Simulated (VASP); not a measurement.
# GaAsCl2 in VASP: relaxation of the atoms with PBE+D3(BJ)

Aim: the relaxation of the atoms of GaAsCl2 with PBE+D3(BJ).

Program: VASP 6.6.1. These are calculated values, not measurements. Logs are shortened: lines on timing, memory, paths and dates and some standing lists are left out, and cuts for length are marked.

**1. The cell of the first run**

The cell holds a slab with vacuum, 4 atoms: a = 4.034 Å, b = 4.096 Å, c = 34.307 Å, α = 90.00°, β = 90.00°, γ = 119.50°.

**2. Relaxation of the atoms, PBE+D3(BJ) (strain along x -0.020)**

The input, INCAR:

```
  PREC = Accurate
  ENCUT = 520
  EDIFF = 1E-7
  ISMEAR = 0
  SIGMA = 0.02
  LREAL = F
  LASPH = T
  NELM = 100
  ALGO = Normal
  ISIF = 2
  LWAVE = F
  LCHARG = F
  LDIPOL = T
  IDIPOL = 3
  DIPOL = 0.5 0.5 0.467
  GGA = PE
  IVDW = 12
  IBRION = 2
  NSW = 60
  EDIFFG = -0.01
  LUSENCCL = F
```

The input, KPOINTS:

```
Automatic mesh
0
Gamma
  9 9 1
```

The input, POSCAR:

```
GaAsCl2
1.0
    4.0339750380      0.0000000000      0.0000000000
   -2.0169875190      3.5648212869      0.0000000000
    0.0000000000      0.0000000000     34.3066666624
Ga As Cl
1 1 2
Direct
    0.3333333333      0.6666666667      0.4775553589
    0.6666666667      0.3333333333      0.4561110611
    0.3333333333      0.6666666667      0.5404099127
    0.6666666667      0.3333333333      0.3923247557
```

Potentials or basis: VASP PAW PBE potentials, release 64 (Ga_d, As, Cl).

Run with:

```console
cat potpaw_PBE.64/Ga_d/POTCAR potpaw_PBE.64/As/POTCAR potpaw_PBE.64/Cl/POTCAR > POTCAR
mpirun -np 1 vasp_std > vasp.out
```

OUTCAR:

```text
PREC = Accurate
   ENCUT = 520
   EDIFF = 1E-7
   ISMEAR = 0
   LREAL = F
   LASPH = T
   NELM = 100
   ISIF = 2
   GGA = PE
   IVDW = 12
   IBRION = 2
   NSW = 60
   EDIFFG = -0.01
 IVDW          = 12

 ion  position               nearest neighbor table
   1  0.333  0.667  0.478-   3 2.16   2 2.45   2 2.45   2 2.49
   2  0.667  0.333  0.456-   4 2.19   1 2.45   1 2.45   1 2.49
   3  0.333  0.667  0.540-   1 2.16
   4  0.667  0.333  0.392-   2 2.19

  LATTYP: Found a base centered orthorhombic cell.
 ALAT       =     4.0339750380
 B/A-ratio  =     1.7673987832
 C/A-ratio  =     8.5044320650

  Lattice vectors:

 A1 = (   2.0169875190,  -3.5648212869,   0.0000000000)
 A2 = (   2.0169875190,   3.5648212869,   0.0000000000)
 A3 = (   0.0000000000,   0.0000000000,  34.3066666624)

Analysis of symmetry for initial positions (statically):
=====================================================================
 Subroutine PRICEL returns:
 Original cell was already a primitive cell.

 Routine SETGRP: Setting up the symmetry group for a
 base centered orthorhombic supercell.

 Subroutine GETGRP returns: Found  2 space group operations
 (whereof  2 operations were pure point group operations)
 out of a pool of  8 trial point group operations.

The static configuration has the point symmetry C_1h.

Analysis of symmetry for dynamics (positions and initial velocities):
=====================================================================
 Subroutine PRICEL returns:
 Original cell was already a primitive cell.

 Routine SETGRP: Setting up the symmetry group for a
 base centered orthorhombic supercell.

 Subroutine GETGRP returns: Found  2 space group operations
 (whereof  2 operations were pure point group operations)
 out of a pool of  8 trial point group operations.

The dynamic configuration has the point symmetry C_1h.

 Subroutine INISYM returns: Found  2 space group operations
 (whereof  2 operations are pure point group operations),
 and found     1 'primitive' translations

----------------------------------------------------------------------------------------

                                     Primitive cell

  volume of cell :     493.3436

  direct lattice vectors                    reciprocal lattice vectors
     4.033975038  0.000000000  0.000000000     0.247894444  0.140259486 -0.000000000
    -2.016987519  3.564821287  0.000000000     0.000000000  0.280518971  0.000000000
     0.000000000  0.000000000 34.306666662     0.000000000 -0.000000000  0.029148853

[... 89 lines left out ...]
   NSW    =     60    number of steps for IOM
   IBRION =      2    ionic relax: 0-MD 1-quasi-New 2-CG
   NFREE  =      1    steps in history (QN), initial steepest desc. (CG)
   ISIF   =      2    stress and relaxation
   ISYM   =      2    0-nonsym 1-usesym 2-fastsym
   POTIM  = 0.5000    time-step for ionic-motion
   TEBEG  =    0.0;   TEEND  =   0.0 temperature during run
   PSTRESS=    0.0 pullay stress
   NELECT =      32.0000    total number of electrons
   NUPDOWN=      -1.0000    fix difference up-down
   EMIN   =  10.00;   EMAX   =-10.00  energy-range for DOS
   EFERMI =   0.00;   METHOD = LEGACY
   ISMEAR =     0;   SIGMA  =   0.02  broadening in eV -4-tet -1-fermi 0-gaus
   EFERMI_NEDOS =   21; number of points for ismear=-14 and -15
   IALGO  =     38    algorithm
   IMIX   =      4    mixing-type and parameters
     AMIX     =   0.40;   BMIX     =  1.00
     AMIX_MAG =   1.60;   BMIX_MAG =  1.00
  volume/ion in A,a.u.               =     123.34       832.31
  Fermi-wavevector in a.u.,A,eV,Ry     =   0.657771  1.243008  5.886741  0.432663
  Thomas-Fermi vector in A             =   1.729384
   LORBIT       =      0    0 simple, 1 ext, 2 COOP (PROOUT), +10 PAW based schemes
   GGA     = PE    functional components
   LHFCALC =     F    Hartree Fock is set to
   AEXX    =    0.0000 exact exchange contribution
   IVDW    =    12    specifies the selected vdW correction
   LEPSILON=     F    determine dielectric tensor
   LRPA    =     F    only Hartree local field effects (RPA)
 conjugate gradient relaxation of ions
 non-spin polarized calculation
 Gauss-broadening in eV      SIGMA  =   0.02
  energy-cutoff  :      520.00
  volume of cell :      493.34
 maximum number of plane-waves:     13355
 NGX is ok and might be reduce to    30
   NGX = 15   NGY = 15   NGZ =127

 dipolmoment           0.000000      0.000000     -0.000000 electrons x Angstroem

--------------------------------------- Ionic step        1  -------------------------------------------

 number of electron      31.9999988 magnetization

 Free energy of the ion-electron system (eV)
  ---------------------------------------------------
  ext. energy  EPLUGINS =         0.00000000
  ---------------------------------------------------
  free energy    TOTEN  =       -13.68952756 eV

  energy without entropy =      -13.68952756  energy(sigma->0) =      -13.68952756

------------------------ aborting loop because EDIFF is reached ----------------------------------------

 Edisp (eV)   -0.66386

 E8    (eV) :    -0.2820
[... 285 lines left out ...]
--------------------------------------- Ionic step        8  -------------------------------------------

 number of electron      31.9999993 magnetization

 dipolmoment           0.000000      0.000000      0.075233 electrons x Angstroem

 Free energy of the ion-electron system (eV)
  ---------------------------------------------------
  ext. energy  EPLUGINS =         0.00000000
  ---------------------------------------------------
  free energy    TOTEN  =       -13.69277311 eV

  energy without entropy =      -13.69277311  energy(sigma->0) =      -13.69277311

 E-fermi :  -4.5941     XC(G=0):  -2.0878

 val. band max:       -4.7022813802   @ k =   0.0000   0.0000   0.0000
 cond. band min:      -3.6705972788   @ k =   0.0000   0.0000   0.0000
 fundamental gap:      1.0316841014
 Fermi energy:        -4.5940857989

 k-point     1 :       0.0000    0.0000    0.0000
  band No.  band energies     occupation
      1     -20.3020      2.00000
      2     -19.8256      2.00000
      3     -19.2545      2.00000
      4     -19.2534      2.00000
      5     -19.1731      2.00000
      6     -19.1712      2.00000
[... 541 lines left out ...]
     19       0.0655      0.00000
     20       2.6544      0.00000

 [... further k-points ...]

------------------------ aborting loop because EDIFF is reached ----------------------------------------

 vacuum level on the upper side and lower side of the slab       (xc-potential included)         0.381        -0.546

 Edisp (eV)   -0.66262

 E8    (eV) :    -0.2815

  FORCE on cell =-STRESS in cart. coord.  units (eV):
  Direction    XX          YY          ZZ          XY          YZ          ZX
  --------------------------------------------------------------------------------------
  -------------------------------------------------------------------------------------
  Total       0.74907     0.22597    -0.02535     0.00000     0.03214     0.00000
  in kB       2.43269     0.73386    -0.08234     0.00000     0.10438     0.00000
  external pressure =        1.03 kB  Pullay stress =        0.00 kB
[... 19 lines left out ...]
  FREE ENERGIE OF THE ION-ELECTRON SYSTEM (eV)
  ---------------------------------------------------
  free  energy   TOTEN  =       -14.3553882228 eV

  energy  without entropy=      -14.3553882228  energy(sigma->0) =      -14.35538822

 reached required accuracy - stopping structural energy minimisation

 vacuum level on the upper side and lower side of the slab         2.064         1.122
```

OSZICAR:

```text
N       E                     dE             d eps       ncg     rms          rms(c)
DAV:   1     0.246896837332E+03    0.24690E+03   -0.11564E+04  1200   0.118E+03
DAV:   2     0.286790841889E+02   -0.21822E+03   -0.21283E+03  1552   0.231E+02
[... 83 lines left out ...]
   7 F= -.14355378E+02 E0= -.14355378E+02  d E =-.195759E-03
       N       E                     dE             d eps       ncg     rms          rms(c)
DAV:   1    -0.136927660385E+02    0.48570E-04   -0.17663E-03  1020   0.264E-01    0.179E-02
DAV:   2    -0.136927731566E+02   -0.71180E-05   -0.75450E-05  1152   0.642E-02    0.666E-03
DAV:   3    -0.136927731437E+02    0.12897E-07   -0.20618E-06  1504   0.123E-02    0.434E-03
DAV:   4    -0.136927731076E+02    0.36041E-07   -0.70757E-07   992   0.562E-03
   8 F= -.14355388E+02 E0= -.14355388E+02  d E =-.982839E-05
```

It took 6.4 min on 1 × NVIDIA H100 80GB with 1 thread of AMD EPYC 7R13 (Zen 3), shared host; peak memory 1.6 GiB.

What came out:

```yaml
Free_energy: -14.3554 eV
Energy_gained_by_relaxing: 0.5 meV/atom
Ionic_steps: 8
Largest_force_after_relaxing: 0.009 eV/Å
Band_gap_on_the_k_mesh: 1.03 eV
Dispersion_energy_per_atom: -0.166 eV
```

Forces on the atoms (eV/Å):
```
Ga   0.000 -0.003 -0.003
As   0.000 -0.004  0.004
Cl   0.000  0.009  0.001
Cl   0.000 -0.003 -0.001
```

Step by step:
```csv
step,energy change (eV),largest force (eV/Å),pressure (GPa)
1,0.0000,0.1867,0.13
2,-0.0015,0.0720,0.14
3,-0.0015,0.0706,0.14
4,-0.0018,0.0282,0.12
5,-0.0018,0.0470,0.12
6,-0.0019,0.0269,0.11
7,-0.0020,0.0108,0.10
8,-0.0020,0.0093,0.10
```

Final structure:
```xyz
4
Lattice="4.0340 0.0000 0.0000 -2.0170 3.5648 0.0000 0.0000 0.0000 34.3067" Properties=species:S:1:pos:R:3 pbc="T T T"
Ga    0.0000    2.3826   16.3936
As    2.0170    1.1797   15.6388
Cl    0.0000    2.3799   18.5458
Cl    2.0170    1.1874   13.4518
```

Levels at points of the mesh, in eV from the valence-band top:
```tsv
k point	band 13	band 14	band 15	band 16	band 17	band 18	band 19	band 20
(0.00, 0.00, 0.00)	-1.54	-1.50	-0.11	0.00	1.03	1.93	4.59	4.68
```

Caveat: the cell differs from its parent crystal (strain along x -0.020).
